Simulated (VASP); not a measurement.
# Nb3WC4 (P6/mmm) in VASP: single point with PBE

Aim: the single point of Nb3WC4 with PBE.

Everything below comes from runs of VASP 6.6.1. Logs are shortened: lines on timing, memory, paths and dates and some standing lists are left out, and cuts for length are marked.

## Step 1: The cell of the first run

Symmetry: P6/mmm, No. 191, hexagonal system. The conventional cell has a = 4.702 Å, b = 4.702 Å, c = 5.646 Å, α = 90.00°, β = 90.00°, γ = 120.00°. Nb (site symmetry -6m2) has 2 C at 2.17 Å and 6 Nb at 2.71 Å within 2.9 Å. Nb (site symmetry 6/mmm) has 6 Nb at 2.71 Å and 2 W at 2.82 Å and 12 C at 3.48 Å within 3.6 Å. Within 3.7 Å of W (site symmetry 6/mmm) lie 12 C at 2.79 Å and 2 Nb at 2.82 Å. Within 1.7 Å of C (site symmetry 3m) lie 1 C at 1.31 Å.

The cell was generated, and may not be a known phase.

## Step 2: Single point, PBE

The input, INCAR:

```
SYSTEM = Nb3WC4
PREC = Accurate
ENCUT = 1300
EDIFF = 1E-6
ISMEAR = 0
SIGMA = 0.2
LREAL = .False.
LASPH = .True.
NELM = 120
ALGO = Normal
ISIF = 2
LWAVE = .False.
LCHARG = .True.
GGA = PE
LELF = .True.
LVHAR = .True.
NBANDS = 44
GGA_COMPAT = .False.
```

The input, KPOINTS:

```
Automatic mesh
0
Gamma
  4 4 3
  0 0 0
```

The input, POSCAR:

```
Nb3WC4
1.0
    4.7015432087      0.0000000000      0.0000000000
   -2.3507716043      4.0716558557      0.0000000000
    0.0000000000      0.0000000000      5.6463308441
Nb W C
3 1 4
Direct
    0.3333333333      0.6666666667      0.5000000000
    0.6666666667      0.3333333333      0.5000000000
    0.0000000000      0.0000000000      0.5000000000
    0.0000000000      0.0000000000      0.0000000000
    0.3333333333      0.6666666667      0.8843202920
    0.6666666667      0.3333333333      0.8843202920
    0.6666666667      0.3333333333      0.1156797080
    0.3333333333      0.6666666667      0.1156797080
```

Potentials or basis: VASP PAW PBE potentials, release 64 (Nb_sv, W_sv, C_h).

Command:

```bash
$ cat potpaw_PBE.64/Nb_sv/POTCAR potpaw_PBE.64/W_sv/POTCAR potpaw_PBE.64/C_h/POTCAR > POTCAR
$ mpirun -np 1 vasp_std > vasp.out
```

OUTCAR:

```text
SYSTEM = Nb3WC4
   PREC = Accurate
   ENCUT = 1300
   EDIFF = 1E-6
   ISMEAR = 0
   LREAL = .False.
   LASPH = .True.
   NELM = 120
   ISIF = 2
   GGA = PE

 ion  position               nearest neighbor table
   1  0.333  0.667  0.500-   5 2.17   8 2.17   3 2.71   2 2.71   2 2.71   3 2.71   3 2.71   2 2.71

   2  0.667  0.333  0.500-   6 2.17   7 2.17   3 2.71   1 2.71   1 2.71   3 2.71   3 2.71   1 2.71

   3  0.000  0.000  0.500-   1 2.71   2 2.71   1 2.71   2 2.71   2 2.71   1 2.71   4 2.82   4 2.82

   4  0.000  0.000  0.000-   3 2.82   3 2.82
   5  0.333  0.667  0.884-   8 1.31   1 2.17
   6  0.667  0.333  0.884-   7 1.31   2 2.17
   7  0.667  0.333  0.116-   6 1.31   2 2.17
   8  0.333  0.667  0.116-   5 1.31   1 2.17

  LATTYP: Found a hexagonal cell.
 ALAT       =     4.7015432087
 C/A-ratio  =     1.2009526646

  Lattice vectors:

 A1 = (   4.7015432087,   0.0000000000,   0.0000000000)
 A2 = (  -2.3507716043,   4.0716558557,   0.0000000000)
 A3 = (   0.0000000000,   0.0000000000,   5.6463308441)

Analysis of symmetry for initial positions (statically):
=====================================================================
 Subroutine PRICEL returns:
 Original cell was already a primitive cell.

 Routine SETGRP: Setting up the symmetry group for a
 hexagonal supercell.

 Subroutine GETGRP returns: Found 24 space group operations
 (whereof 24 operations were pure point group operations)
 out of a pool of 24 trial point group operations.

The static configuration has the point symmetry D_6h.

Analysis of symmetry for dynamics (positions and initial velocities):
=====================================================================
 Subroutine PRICEL returns:
 Original cell was already a primitive cell.

 Routine SETGRP: Setting up the symmetry group for a
 hexagonal supercell.

 Subroutine GETGRP returns: Found 24 space group operations
 (whereof 24 operations were pure point group operations)
 out of a pool of 24 trial point group operations.

The dynamic configuration has the point symmetry D_6h.

 Subroutine INISYM returns: Found 24 space group operations
 (whereof 24 operations are pure point group operations),
 and found     1 'primitive' translations

----------------------------------------------------------------------------------------

                                     Primitive cell

  volume of cell :     108.0881

  direct lattice vectors                    reciprocal lattice vectors
     4.701543209  0.000000000  0.000000000     0.212696120  0.122800162  0.000000000
    -2.350771604  4.071655856  0.000000000     0.000000000  0.245600325  0.000000000
     0.000000000  0.000000000  5.646330844     0.000000000  0.000000000  0.177106165

  length of vectors
     4.701543209  4.701543209  5.646330844     0.245600325  0.245600325  0.177106165

  position of ions in fractional coordinates (direct lattice)
     0.333333333  0.666666667  0.500000000
     0.666666667  0.333333333  0.500000000
     0.000000000  0.000000000  0.500000000
     0.000000000  0.000000000  0.000000000
     0.333333333  0.666666667  0.884320292
     0.666666667  0.333333333  0.884320292
     0.666666667  0.333333333  0.115679708
     0.333333333  0.666666667  0.115679708

  ion indices of the primitive-cell ions
   primitive index   ion index
                 1           1
                 2           2
                 3           3
                 4           4
                 5           5
                 6           6
                 7           7
                 8           8

----------------------------------------------------------------------------------------

 KPOINTS: Automatic mesh

Automatic generation of k-mesh.
 Grid dimensions read from file:
 generate k-points for:    4    4    3

 Generating k-lattice:

  Cartesian coordinates                     Fractional coordinates (reciprocal lattice)
     0.053174030  0.030700041  0.000000000     0.250000000 -0.000000000  0.000000000
     0.000000000  0.061400081  0.000000000     0.000000000  0.250000000  0.000000000
     0.000000000  0.000000000  0.059035388     0.000000000  0.000000000  0.333333333

  Length of vectors
     0.061400081  0.061400081  0.059035388

  Shift w.r.t. Gamma in fractional coordinates (k-lattice)
     0.000000000  0.000000000  0.000000000

 Subroutine IBZKPT returns following result:
 ===========================================

 Found      8 irreducible k-points:

 Following reciprocal coordinates:
            Coordinates               Weight
  0.000000  0.000000  0.000000      1.000000
  0.250000  0.000000  0.000000      6.000000
  0.500000  0.000000  0.000000      3.000000
  0.250000  0.250000  0.000000      6.000000
  0.000000  0.000000  0.333333      2.000000
  0.250000  0.000000  0.333333     12.000000
  0.500000  0.000000  0.333333      6.000000
  0.250000  0.250000  0.333333     12.000000
   k-points           NKPTS =      8   k-points in BZ     NKDIM =      8   number of bands    NBANDS=     44
   number of dos      NEDOS =    301   number of ions     NIONS =      8
   total plane-waves  NPLWV = 219520
   dimension x,y,z NGX =    56 NGY =   56 NGZ =   70
   dimension x,y,z NGXF=   112 NGYF=  112 NGZF=  140
   ions per type =               3   1   4
   NGX,Y,Z   is equivalent  to a cutoff of  19.80, 19.80, 20.61 a.u.
   NGXF,Y,Z  is equivalent  to a cutoff of  39.60, 39.60, 41.22 a.u.
 SYSTEM =  Nb3WC4
   PREC   = accura    normal or accurate (medium, high low for compatibility)
   ISTART =      0    job   : 0-new  1-cont  2-samecut
   ICHARG =      2    charge: 1-file 2-atom 10-const
   ISPIN  =      1    spin polarized calculation?
   LNONCOLLINEAR =      F non collinear calculations
   LSORBIT =      F    spin-orbit coupling
   LASPH  =      T    aspherical Exc in radial PAW
   ENCUT  = 1300.0 eV  95.55 Ry    9.77 a.u.  13.82 13.82 16.60*2*pi/ulx,y,z
   NELM   =    120;   NELMIN=  2; NELMDL= -5     # of ELM steps
   EDIFF  = 0.1E-05   stopping-criterion for ELM
   LREAL  =      F    real-space projection
   EDIFFG = 0.1E-04   stopping-criterion for IOM
   NSW    =      0    number of steps for IOM
   IBRION =     -1    ionic relax: 0-MD 1-quasi-New 2-CG
   NFREE  =      0    steps in history (QN), initial steepest desc. (CG)
   ISIF   =      2    stress and relaxation
   ISYM   =      2    0-nonsym 1-usesym 2-fastsym
   POTIM  = 0.5000    time-step for ionic-motion
   TEBEG  =    0.0;   TEEND  =   0.0 temperature during run
   PSTRESS=    0.0 pullay stress
   NELECT =      69.0000    total number of electrons
   NUPDOWN=      -1.0000    fix difference up-down
   EMIN   =  10.00;   EMAX   =-10.00  energy-range for DOS
   EFERMI =   0.00;   METHOD = LEGACY
   ISMEAR =     0;   SIGMA  =   0.20  broadening in eV -4-tet -1-fermi 0-gaus
   EFERMI_NEDOS =   21; number of points for ismear=-14 and -15
   IALGO  =     38    algorithm
   IMIX   =      4    mixing-type and parameters
     AMIX     =   0.40;   BMIX     =  1.00
     AMIX_MAG =   1.60;   BMIX_MAG =  1.00
  volume/ion in A,a.u.               =      13.51        91.18
  Fermi-wavevector in a.u.,A,eV,Ry     =   1.409609  2.663774 27.034733  1.986997
  Thomas-Fermi vector in A             =   2.531647
   LORBIT       =      0    0 simple, 1 ext, 2 COOP (PROOUT), +10 PAW based schemes
   GGA     = PE    functional components
   LHFCALC =     F    Hartree Fock is set to
   AEXX    =    0.0000 exact exchange contribution
   IVDW    =     0    specifies the selected vdW correction
   LEPSILON=     F    determine dielectric tensor
   LRPA    =     F    only Hartree local field effects (RPA)
 non-spin polarized calculation
 Gauss-broadening in eV      SIGMA  =   0.20
  energy-cutoff  :     1300.00
  volume of cell :      108.09
 maximum number of plane-waves:     11526
 NGX is ok and might be reduce to    56

 number of electron      69.0000000 magnetization

 Free energy of the ion-electron system (eV)
  ---------------------------------------------------
  ext. energy  EPLUGINS =         0.00000000
  ---------------------------------------------------
  free energy    TOTEN  =       -69.41548137 eV

  energy without entropy =      -69.26992328  energy(sigma->0) =      -69.34270233

 E-fermi :   9.1758     XC(G=0): -12.0612

 val. band max:        9.1566591356   @ k =   0.2500   0.2500   0.3333
 cond. band min:       9.1965246116   @ k =   0.0000   0.0000   0.0000
 fundamental gap:      0.0398654760
 Fermi energy:         9.1758458157

 k-point     1 :       0.0000    0.0000    0.0000
  band No.  band energies     occupation
      1     -66.0299      2.00000
      2     -45.5836      2.00000
      3     -45.1815      2.00000
      4     -45.1209      2.00000
      5     -30.3038      2.00000
      6     -30.3038      2.00000
[... 36 lines left out ...]
     43      11.0307      0.00000
     44      12.7265      0.00000

 k-point     2 :       0.2500    0.0000    0.0000
  band No.  band energies     occupation
      1     -66.0298      2.00000
      2     -45.5155      2.00000
      3     -45.2189      2.00000
      4     -45.1562      2.00000
      5     -30.3054      2.00000
      6     -30.3042      2.00000
[... 36 lines left out ...]
     43      11.6600      0.00000
     44      11.9443      0.00000

 k-point     3 :       0.5000    0.0000    0.0000
  band No.  band energies     occupation
      1     -66.0298      2.00000
      2     -45.3906      2.00000
      3     -45.3141      2.00000
      4     -45.1906      2.00000
      5     -30.3070      2.00000
      6     -30.3046      2.00000
[... 36 lines left out ...]
     43      12.3953      0.00000
     44      13.4808      0.00000

 k-point     4 :       0.2500    0.2500    0.0000
  band No.  band energies     occupation
      1     -66.0299      2.00000
      2     -45.4105      2.00000
      3     -45.2667      2.00000
      4     -45.2180      2.00000
      5     -30.3064      2.00000
      6     -30.3052      2.00000
[... 36 lines left out ...]
     43      12.0608      0.00000
     44      12.1109      0.00000

 k-point     5 :       0.0000    0.0000    0.3333
  band No.  band energies     occupation
      1     -66.0299      2.00000
      2     -45.5837      2.00000
      3     -45.1817      2.00000
      4     -45.1209      2.00000
      5     -30.3038      2.00000
      6     -30.3038      2.00000
[... 36 lines left out ...]
     43      11.1109      0.00000
     44      11.2913      0.00000

 k-point     6 :       0.2500    0.0000    0.3333
  band No.  band energies     occupation
      1     -66.0299      2.00000
      2     -45.5157      2.00000
      3     -45.2190      2.00000
      4     -45.1562      2.00000
      5     -30.3054      2.00000
      6     -30.3042      2.00000
[... 36 lines left out ...]
     43      11.7585      0.00000
     44      12.0453      0.00000

 k-point     7 :       0.5000    0.0000    0.3333
  band No.  band energies     occupation
      1     -66.0298      2.00000
      2     -45.3909      2.00000
      3     -45.3141      2.00000
      4     -45.1906      2.00000
      5     -30.3070      2.00000
      6     -30.3045      2.00000
[... 36 lines left out ...]
     43      12.1523      0.00000
     44      12.3638      0.00000

 k-point     8 :       0.2500    0.2500    0.3333
  band No.  band energies     occupation
      1     -66.0298      2.00000
      2     -45.4108      2.00000
      3     -45.2669      2.00000
      4     -45.2180      2.00000
      5     -30.3063      2.00000
      6     -30.3051      2.00000
[... 36 lines left out ...]
     43      11.8877      0.00000
     44      12.0561      0.00000

------------------------ aborting loop because EDIFF is reached ----------------------------------------

  FORCE on cell =-STRESS in cart. coord.  units (eV):
  Direction    XX          YY          ZZ          XY          YZ          ZX
  --------------------------------------------------------------------------------------
  -------------------------------------------------------------------------------------
  Total       -0.0313862     -0.0313862     -0.3007182     -0.0000000      0.0000000      0.0000000
  in kB       -0.4652337     -0.4652337     -4.4575110     -0.0000000      0.0000000      0.0000000
  external PRESSURE =      -1.7959928 kB  Pullay stress =       0.0000000 kB

 VOLUME and BASIS-vectors are now :
 -----------------------------------------------------------------------------
  energy-cutoff  :     1300.00
  volume of cell :      108.09
      direct lattice vectors                 reciprocal lattice vectors
     4.701543209  0.000000000  0.000000000     0.212696120  0.122800162  0.000000000
    -2.350771604  4.071655856  0.000000000     0.000000000  0.245600325  0.000000000
     0.000000000  0.000000000  5.646330844     0.000000000  0.000000000  0.177106165

 POSITION                                       TOTAL-FORCE (eV/Angst)
 -----------------------------------------------------------------------------------
     -0.00000      2.71444      2.82317        -0.000000     -0.000000      0.000000
      2.35077      1.35722      2.82317         0.000000     -0.000000      0.000000
      0.00000      0.00000      2.82317        -0.000000     -0.000000      0.000000
      0.00000      0.00000      0.00000        -0.000000     -0.000000      0.000000
     -0.00000      2.71444      4.99316         0.000000     -0.000000      0.032693
      2.35077      1.35722      4.99316        -0.000000      0.000000      0.032693
      2.35077      1.35722      0.65317        -0.000000      0.000000     -0.032693
     -0.00000      2.71444      0.65317         0.000000     -0.000000     -0.032693
 -----------------------------------------------------------------------------------
    total drift:                                0.000000     -0.000000      0.000000

  FREE ENERGIE OF THE ION-ELECTRON SYSTEM (eV)
  ---------------------------------------------------
  free  energy   TOTEN  =       -69.4154813713 eV

  energy  without entropy=      -69.2699232848  energy(sigma->0) =      -69.34270233
```

Run time: 7.3 min. Hardware: 1 thread of AMD EPYC 7R43 (Zen 3), shared host; peak memory 0.5 GiB.

What came out:

* Free energy: -69.4155 eV
* Pressure: -0.2 GPa
* Largest force: 0.033 eV/Å
* Band gap on the k mesh: zero (an odd number of electrons rules out a gap without spin polarisation)

Forces in eV/Å, atoms in the order of the input:
```
Nb   0.000  0.000  0.000
Nb   0.000  0.000  0.000
Nb   0.000  0.000  0.000
W    0.000  0.000  0.000
C    0.000  0.000  0.033
C    0.000  0.000  0.033
C    0.000  0.000 -0.033
C    0.000  0.000 -0.033
```

Levels at points of the mesh, in eV from the Fermi level:
```csv
k point,band 30,band 31,band 32,band 33,band 34,band 35,band 36,band 37,band 38,band 39
"(0.00, 0.00, 0.00)",-2.55,-1.95,-1.95,0.02,0.02,0.09,0.09,0.44,0.44,1.22
"(0.50, 0.00, 0.00)",-1.69,-1.41,-1.27,-1.25,-1.19,-0.98,-0.06,0.43,1.17,1.78
```

Caveat: the k points lie up to 0.39 Å⁻¹ apart, too coarse for converged energies and pressures of a metal; spin-orbit coupling is left out, which moves the levels of the heavy elements; an odd number of electrons without spin polarisation forces a metal; a magnetic or distorted state may lie lower.

The gap in the log of VASP goes by the Fermi energy; the results here count the filled bands.